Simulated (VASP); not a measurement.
# Ga (Im-3m) in VASP: notebook

Runs on Ga. Level: PBE. Tasks: electric field gradients.

Everything below comes from runs of VASP 6.6.1. Logs are shortened: lines on timing, memory, paths and dates and some standing lists are left out, and cuts for length are marked.

## (1) The cell of the first run

Symmetry: Im-3m, No. 229, cubic system. Conventional cell: a = 3.376 Å, b = 3.376 Å, c = 3.376 Å, α = 90.00°, β = 90.00°, γ = 90.00°. Within 3.9 Å of Ga (site symmetry m-3m) lie 14 Ga at 2.92 to 3.38 Å.

This isn't the form of Ga at room conditions, which is orthorhombic.

## (2) Electric field gradients, PBE

Input file INCAR:

```
  PREC = Accurate
  ENCUT = 400
  EDIFF = 1E-8
  ISMEAR = -1
  SIGMA = 0.03
  LREAL = False
  LASPH = True
  NELM = 120
  ALGO = Normal
  ISIF = 2
  LWAVE = False
  LCHARG = False
  GGA = PE
  LEFG = True
  NBANDS = 12
  GGA_COMPAT = False
```

Input file KPOINTS:

```
Automatic mesh
0
Gamma
  5 5 5
```

Input file POSCAR:

```
Ga
1.0
   -1.6879774911      1.6879774911      1.6879774911
    1.6879774911     -1.6879774911      1.6879774911
    1.6879774911      1.6879774911     -1.6879774911
Ga
1
Direct
    0.0000000000      0.0000000000      0.0000000000
```

Potentials or basis: VASP PAW PBE potentials, release 64 (Ga_d).

Launch:

```sh
$ cat potpaw_PBE.64/Ga_d/POTCAR > POTCAR
$ mpirun -np 1 vasp_std > vasp.out
```

OUTCAR:

```text
PREC = Accurate
   ENCUT = 400
   EDIFF = 1E-8
   ISMEAR = -1
   LREAL = False
   LASPH = True
   NELM = 120
   ISIF = 2
   GGA = PE

 ion  position               nearest neighbor table
   1  0.000  0.000  0.000-

  LATTYP: Found a body centered cubic cell.
 ALAT       =     3.3759549822

  Lattice vectors:

 A1 = (  -1.6879774911,   1.6879774911,   1.6879774911)
 A2 = (   1.6879774911,  -1.6879774911,   1.6879774911)
 A3 = (   1.6879774911,   1.6879774911,  -1.6879774911)

Analysis of symmetry for initial positions (statically):
=====================================================================
 Subroutine PRICEL returns:
 Original cell was already a primitive cell.

 Routine SETGRP: Setting up the symmetry group for a
 body centered cubic supercell.

 Subroutine GETGRP returns: Found 48 space group operations
 (whereof 48 operations were pure point group operations)
 out of a pool of 48 trial point group operations.

The static configuration has the point symmetry O_h .

Analysis of symmetry for dynamics (positions and initial velocities):
=====================================================================
 Subroutine PRICEL returns:
 Original cell was already a primitive cell.

 Routine SETGRP: Setting up the symmetry group for a
 body centered cubic supercell.

 Subroutine GETGRP returns: Found 48 space group operations
 (whereof 48 operations were pure point group operations)
 out of a pool of 48 trial point group operations.

The dynamic configuration has the point symmetry O_h .

 Subroutine INISYM returns: Found 48 space group operations
 (whereof 48 operations are pure point group operations),
 and found     1 'primitive' translations

----------------------------------------------------------------------------------------

                                     Primitive cell

  volume of cell :      19.2380

  direct lattice vectors                    reciprocal lattice vectors
    -1.687977491  1.687977491  1.687977491     0.000000000  0.296212481  0.296212481
     1.687977491 -1.687977491  1.687977491     0.296212481  0.000000000  0.296212481
     1.687977491  1.687977491 -1.687977491     0.296212481  0.296212481  0.000000000

  length of vectors
     2.923662777  2.923662777  2.923662777     0.418907708  0.418907708  0.418907708

  position of ions in fractional coordinates (direct lattice)
     0.000000000  0.000000000  0.000000000

  ion indices of the primitive-cell ions
   primitive index   ion index
                 1           1

----------------------------------------------------------------------------------------

 KPOINTS: Automatic mesh

Automatic generation of k-mesh.
 Grid dimensions read from file:
 generate k-points for:    5    5    5

 Generating k-lattice:

  Cartesian coordinates                     Fractional coordinates (reciprocal lattice)
     0.000000000  0.059242496  0.059242496     0.200000000  0.000000000  0.000000000
     0.059242496  0.000000000  0.059242496     0.000000000  0.200000000  0.000000000
     0.059242496  0.059242496  0.000000000     0.000000000  0.000000000  0.200000000

  Length of vectors
     0.083781542  0.083781542  0.083781542

  Shift w.r.t. Gamma in fractional coordinates (k-lattice)
     0.000000000  0.000000000  0.000000000

 Subroutine IBZKPT returns following result:
 ===========================================

 Found     10 irreducible k-points:

 Following reciprocal coordinates:
            Coordinates               Weight
  0.000000  0.000000  0.000000      1.000000
  0.200000  0.000000  0.000000     12.000000
  0.400000  0.000000  0.000000     12.000000
  0.200000  0.200000  0.000000     24.000000
  0.400000  0.200000  0.000000     24.000000
  0.200000  0.200000  0.200000      8.000000
 -0.200000  0.200000  0.200000      6.000000
 -0.400000  0.400000  0.200000     24.000000
 -0.400000 -0.400000  0.200000      8.000000
 -0.400000  0.400000  0.400000      6.000000
   k-points           NKPTS =     10   k-points in BZ     NKDIM =     10   number of bands    NBANDS=     12
   number of dos      NEDOS =    301   number of ions     NIONS =      1
   total plane-waves  NPLWV =   8000
   dimension x,y,z NGX =    20 NGY =   20 NGZ =   20
   dimension x,y,z NGXF=    40 NGYF=   40 NGZF=   40
   ions per type =               1
   NGX,Y,Z   is equivalent  to a cutoff of  11.37, 11.37, 11.37 a.u.
   NGXF,Y,Z  is equivalent  to a cutoff of  22.74, 22.74, 22.74 a.u.
 SYSTEM =  unknown system
   PREC   = accura    normal or accurate (medium, high low for compatibility)
   ISTART =      0    job   : 0-new  1-cont  2-samecut
   ICHARG =      2    charge: 1-file 2-atom 10-const
   ISPIN  =      1    spin polarized calculation?
   LNONCOLLINEAR =      F non collinear calculations
   LSORBIT =      F    spin-orbit coupling
   LASPH  =      T    aspherical Exc in radial PAW
   ENCUT  =  400.0 eV  29.40 Ry    5.42 a.u.   4.77  4.77  4.77*2*pi/ulx,y,z
   NELM   =    120;   NELMIN=  2; NELMDL= -5     # of ELM steps
   EDIFF  = 0.1E-07   stopping-criterion for ELM
   LREAL  =      F    real-space projection
   EDIFFG = 0.1E-06   stopping-criterion for IOM
   NSW    =      0    number of steps for IOM
   IBRION =     -1    ionic relax: 0-MD 1-quasi-New 2-CG
   NFREE  =      0    steps in history (QN), initial steepest desc. (CG)
   ISIF   =      2    stress and relaxation
   ISYM   =      2    0-nonsym 1-usesym 2-fastsym
   POTIM  = 0.5000    time-step for ionic-motion
   TEBEG  =    0.0;   TEEND  =   0.0 temperature during run
   PSTRESS=    0.0 pullay stress
   NELECT =      13.0000    total number of electrons
   NUPDOWN=      -1.0000    fix difference up-down
   EMIN   =  10.00;   EMAX   =-10.00  energy-range for DOS
   EFERMI =   0.00;   METHOD = LEGACY
   ISMEAR =    -1;   SIGMA  =   0.03  broadening in eV -4-tet -1-fermi 0-gaus
   EFERMI_NEDOS =   21; number of points for ismear=-14 and -15
   IALGO  =     38    algorithm
   IMIX   =      4    mixing-type and parameters
     AMIX     =   0.40;   BMIX     =  1.00
     AMIX_MAG =   1.60;   BMIX_MAG =  1.00
  volume/ion in A,a.u.               =      19.24       129.82
  Fermi-wavevector in a.u.,A,eV,Ry     =   1.436600  2.714781 28.079983  2.063821
  Thomas-Fermi vector in A             =   2.555771
   LORBIT       =      0    0 simple, 1 ext, 2 COOP (PROOUT), +10 PAW based schemes
   GGA     = PE    functional components
   LHFCALC =     F    Hartree Fock is set to
   AEXX    =    0.0000 exact exchange contribution
   IVDW    =     0    specifies the selected vdW correction
   LEPSILON=     F    determine dielectric tensor
   LRPA    =     F    only Hartree local field effects (RPA)
 non-spin polarized calculation
  energy-cutoff  :      400.00
  volume of cell :       19.24
 maximum number of plane-waves:       369
   NGX =  9   NGY =  9   NGZ =  9

 number of electron      13.0000024 magnetization

 Free energy of the ion-electron system (eV)
  ---------------------------------------------------
  ext. energy  EPLUGINS =         0.00000000
  ---------------------------------------------------
  free energy    TOTEN  =        -2.84993754 eV

  energy without entropy =       -2.84166727  energy(sigma->0) =       -2.84580240

 E-fermi :   5.3235     XC(G=0): -10.9323

 val. band max:        4.7976222470   @ k =  -0.4000  -0.4000   0.2000
 cond. band min:       5.3318679300   @ k =  -0.4000   0.4000   0.2000
 fundamental gap:      0.5342456830
 Fermi energy:         5.3234570090

 k-point     1 :       0.0000    0.0000    0.0000
  band No.  band energies     occupation
      1      -9.5666      2.00000
      2      -9.5666      2.00000
      3      -9.5666      2.00000
      4      -9.3883      2.00000
      5      -9.3883      2.00000
      6      -5.5203      2.00000
      7      17.7036      0.00000
      8      17.7036      0.00000
      9      17.7036      0.00000
     10      22.3498      0.00000
     11      22.3498      0.00000
     12      22.3498      0.00000

 k-point     2 :       0.2000    0.0000    0.0000
  band No.  band energies     occupation
      1      -9.5939      2.00000
      2      -9.5576      2.00000
      3      -9.4689      2.00000
      4      -9.4097      2.00000
      5      -9.3879      2.00000
      6      -4.4403      2.00000
      7      11.5736      0.00000
      8      14.8821      0.00000
      9      16.2684      0.00000
     10      18.7865      0.00000
     11      18.8051      0.00000
     12      22.3315      0.00000
[... 106 lines left out ...]
 k-point    10 :      -0.4000    0.4000    0.4000
  band No.  band energies     occupation
      1      -9.6312      2.00000
      2      -9.6084      2.00000
      3      -9.3424      2.00000
      4      -9.3424      2.00000
      5      -9.3288      2.00000
      6       2.9809      2.00000
      7       7.5778      0.00000
      8       7.5778      0.00000
      9       8.4022      0.00000
     10      11.5849      0.00000
     11      14.8051      0.00000
     12      29.5720      0.00000

------------------------ aborting loop because EDIFF is reached ----------------------------------------

  FORCE on cell =-STRESS in cart. coord.  units (eV):
  Direction    XX          YY          ZZ          XY          YZ          ZX
  --------------------------------------------------------------------------------------
  -------------------------------------------------------------------------------------
  Total       -0.2360448     -0.2360448     -0.2360448     -0.0000000      0.0000000      0.0000000
  in kB      -19.6582637    -19.6582637    -19.6582637     -0.0000000      0.0000000      0.0000000
  external PRESSURE =     -19.6582637 kB  Pullay stress =       0.0000000 kB

 VOLUME and BASIS-vectors are now :
 -----------------------------------------------------------------------------
  energy-cutoff  :      400.00
  volume of cell :       19.24
      direct lattice vectors                 reciprocal lattice vectors
    -1.687977491  1.687977491  1.687977491     0.000000000  0.296212481  0.296212481
     1.687977491 -1.687977491  1.687977491     0.296212481  0.000000000  0.296212481
     1.687977491  1.687977491 -1.687977491     0.296212481  0.296212481  0.000000000

 POSITION                                       TOTAL-FORCE (eV/Angst)
 -----------------------------------------------------------------------------------
      0.00000      0.00000      0.00000         0.000000      0.000000     -0.000000
 -----------------------------------------------------------------------------------
    total drift:                                0.000000     -0.000000      0.000000

  FREE ENERGIE OF THE ION-ELECTRON SYSTEM (eV)
  ---------------------------------------------------
  free  energy   TOTEN  =        -2.8499375404 eV

  energy  without entropy=       -2.8416672690  energy(sigma->0) =       -2.84580240

 Electric field gradients (V/A^2)
---------------------------------------------------------------------
 ion       V_xx      V_yy      V_zz      V_xy      V_xz      V_yz
---------------------------------------------------------------------
   1      -0.000    -0.000    -0.000    -0.005    -0.005    -0.005
---------------------------------------------------------------------

 Electric field gradients after diagonalization (V/A^2)
 (convention: |V_zz| > |V_xx| > |V_yy|)
----------------------------------------------------------------------
 ion       V_xx      V_yy      V_zz     asymmetry (V_yy - V_xx)/ V_zz
----------------------------------------------------------------------
   1       0.005     0.005    -0.011       0.000
----------------------------------------------------------------------

           NMR quadrupolar parameters

 Cq : quadrupolar parameter    Cq=e*Q*V_zz/h
 eta: asymmetry parameters     (V_yy - V_xx)/ V_zz
 Q  : nuclear electric quadrupole moment in mb (millibarn)
----------------------------------------------------------------------
 ion       Cq(MHz)       eta       Q (mb)
----------------------------------------------------------------------
   1      -0.000       0.000       1.000
----------------------------------------------------------------------
```

It took 2.6 s on 1 thread of Intel Xeon Platinum 8375C at 2.90GHz (Ice Lake), shared host; peak memory 0.12 GiB.

Results:

* Free energy: -2.8499 eV
* Pressure: -2.0 GPa
* Band gap on the k mesh: zero (an odd number of electrons rules out a gap without spin polarisation)
* Largest electric field gradient by atom: under 0.05 V/Å² on every atom

Caveat: the k points lie up to 0.53 Å⁻¹ apart, too coarse for converged energies and pressures of a metal.

## (3) Electric field gradients, PBE

Input file INCAR:

```
SYSTEM = Ga
PREC = Accurate ; ENCUT = 400
EDIFF = 1E-8 ; ISMEAR = -1
SIGMA = 0.03 ; LREAL = .False.
LASPH = .True. ; NELM = 120
ALGO = Normal ; ISIF = 2
LWAVE = .False. ; LCHARG = .False.
GGA = PE ; LEFG = .True.
NBANDS = 12 ; GGA_COMPAT = .False.
```

Input file KPOINTS:

```
Automatic mesh
0
Gamma
  24 24 24
  0 0 0
```

POSCAR is that of step 2.

Potentials or basis: VASP PAW PBE potentials, release 64 (Ga_d).

Launch:

```sh
$ cat potpaw_PBE.64/Ga_d/POTCAR > POTCAR
$ mpirun -np 1 vasp_std > vasp.out
```

OUTCAR:

```text
SYSTEM = Ga
   PREC = Accurate
   ENCUT = 400
   EDIFF = 1E-8
   ISMEAR = -1
   LREAL = .False.
   LASPH = .True.
   NELM = 120
   ISIF = 2
   GGA = PE

 ion  position               nearest neighbor table
   1  0.000  0.000  0.000-

  LATTYP: Found a body centered cubic cell.
 ALAT       =     3.3759549822

  Lattice vectors:

 A1 = (  -1.6879774911,   1.6879774911,   1.6879774911)
 A2 = (   1.6879774911,  -1.6879774911,   1.6879774911)
 A3 = (   1.6879774911,   1.6879774911,  -1.6879774911)

Analysis of symmetry for initial positions (statically):
=====================================================================
 Subroutine PRICEL returns:
 Original cell was already a primitive cell.

 Routine SETGRP: Setting up the symmetry group for a
 body centered cubic supercell.

 Subroutine GETGRP returns: Found 48 space group operations
 (whereof 48 operations were pure point group operations)
 out of a pool of 48 trial point group operations.

The static configuration has the point symmetry O_h .

Analysis of symmetry for dynamics (positions and initial velocities):
=====================================================================
 Subroutine PRICEL returns:
 Original cell was already a primitive cell.

 Routine SETGRP: Setting up the symmetry group for a
 body centered cubic supercell.

 Subroutine GETGRP returns: Found 48 space group operations
 (whereof 48 operations were pure point group operations)
 out of a pool of 48 trial point group operations.

The dynamic configuration has the point symmetry O_h .

 Subroutine INISYM returns: Found 48 space group operations
[... 161 lines left out ...]
     11      22.3592      0.00000
     12      22.3592      0.00000
[... 331 lines left out ...]
 k-point    24 :       0.4583    0.0417    0.0000
  band No.  band energies     occupation
      1      -9.6107      2.00000
      2      -9.5827      2.00000
      3      -9.3644      2.00000
      4      -9.3544      2.00000
      5      -9.2472      2.00000
      6       0.6574      2.00000
      7       2.0723      2.00000
      8      11.9947      0.00000
      9      13.9325      0.00000
     10      16.9801      0.00000
     11      17.5578      0.00000
     12      26.1328      0.00000

 [... further k-points ...]

------------------------ aborting loop because EDIFF is reached ----------------------------------------

  FORCE on cell =-STRESS in cart. coord.  units (eV):
  Direction    XX          YY          ZZ          XY          YZ          ZX
  --------------------------------------------------------------------------------------
  -------------------------------------------------------------------------------------
  Total       -0.0522615     -0.0522615     -0.0522615     -0.0000000      0.0000000      0.0000000
  in kB       -4.3524372     -4.3524372     -4.3524372     -0.0000000      0.0000000      0.0000000
  external PRESSURE =      -4.3524372 kB  Pullay stress =       0.0000000 kB

 VOLUME and BASIS-vectors are now :
 -----------------------------------------------------------------------------
  energy-cutoff  :      400.00
  volume of cell :       19.24
      direct lattice vectors                 reciprocal lattice vectors
    -1.687977491  1.687977491  1.687977491     0.000000000  0.296212481  0.296212481
     1.687977491 -1.687977491  1.687977491     0.296212481  0.000000000  0.296212481
     1.687977491  1.687977491 -1.687977491     0.296212481  0.296212481  0.000000000

 POSITION                                       TOTAL-FORCE (eV/Angst)
 -----------------------------------------------------------------------------------
      0.00000      0.00000      0.00000         0.000000      0.000000     -0.000000
 -----------------------------------------------------------------------------------
    total drift:                                0.000000     -0.000000      0.000000

  FREE ENERGIE OF THE ION-ELECTRON SYSTEM (eV)
  ---------------------------------------------------
  free  energy   TOTEN  =        -2.8700652219 eV

  energy  without entropy=       -2.8682912133  energy(sigma->0) =       -2.86917822

 Electric field gradients (V/A^2)
---------------------------------------------------------------------
 ion       V_xx      V_yy      V_zz      V_xy      V_xz      V_yz
---------------------------------------------------------------------
   1       0.000    -0.000    -0.000    -0.005    -0.005    -0.005
---------------------------------------------------------------------

 Electric field gradients after diagonalization (V/A^2)
 (convention: |V_zz| > |V_xx| > |V_yy|)
----------------------------------------------------------------------
 ion       V_xx      V_yy      V_zz     asymmetry (V_yy - V_xx)/ V_zz
----------------------------------------------------------------------
   1       0.005     0.005    -0.011       0.000
----------------------------------------------------------------------

           NMR quadrupolar parameters

 Cq : quadrupolar parameter    Cq=e*Q*V_zz/h
 eta: asymmetry parameters     (V_yy - V_xx)/ V_zz
 Q  : nuclear electric quadrupole moment in mb (millibarn)
----------------------------------------------------------------------
 ion       Cq(MHz)       eta       Q (mb)
----------------------------------------------------------------------
   1      -0.000       0.000       1.000
----------------------------------------------------------------------
```

OSZICAR:

```text
N       E                     dE             d eps       ncg     rms          rms(c)
DAV:   1     0.401241635830E+02    0.40124E+02   -0.58988E+03 10588   0.164E+03
DAV:   2    -0.967899826584E+00   -0.41092E+02   -0.39715E+02 10508   0.235E+02
DAV:   3    -0.288082024928E+01   -0.19129E+01   -0.19096E+01 11300   0.424E+01
DAV:   4    -0.289628550491E+01   -0.15465E-01   -0.15463E-01 11548   0.410E+00
DAV:   5    -0.289646341565E+01   -0.17791E-03   -0.17791E-03 11528   0.414E-01    0.781E-01
DAV:   6    -0.287554196433E+01    0.20921E-01   -0.32084E-02 11948   0.350E+00    0.394E-01
DAV:   7    -0.287059829022E+01    0.49437E-02   -0.63474E-03 15372   0.127E+00    0.107E-01
DAV:   8    -0.287006126183E+01    0.53703E-03   -0.55255E-04 11496   0.410E-01    0.739E-03
DAV:   9    -0.287006416875E+01   -0.29069E-05   -0.63265E-06 14428   0.353E-02    0.329E-03
DAV:  10    -0.287006532465E+01   -0.11559E-05   -0.35528E-07 11492   0.562E-03    0.245E-04
DAV:  11    -0.287006529943E+01    0.25219E-07   -0.20499E-09  8268   0.460E-04    0.158E-04
DAV:  12    -0.287006521937E+01    0.80056E-07   -0.17960E-09  6432   0.753E-04    0.962E-06
DAV:  13    -0.287006522195E+01   -0.25743E-08   -0.61821E-11  5748   0.909E-05
   1 F= -.28700652E+01 E0= -.28691782E+01  d E =-.177401E-02
```

Run time: 36 s. Hardware: 1 thread of Intel Xeon Platinum 8375C at 2.90GHz (Ice Lake), shared host; peak memory 0.17 GiB.

Results:

```
Free energy                             : -2.8701 eV
Pressure                                : -0.4 GPa
Band gap on the k mesh                  : zero (an odd number of electrons rules out a gap without spin polarisation)
Largest electric field gradient by atom : under 0.05 V/Å² on every atom
```

The gap in the log of VASP goes by the Fermi energy; the results here count the filled bands.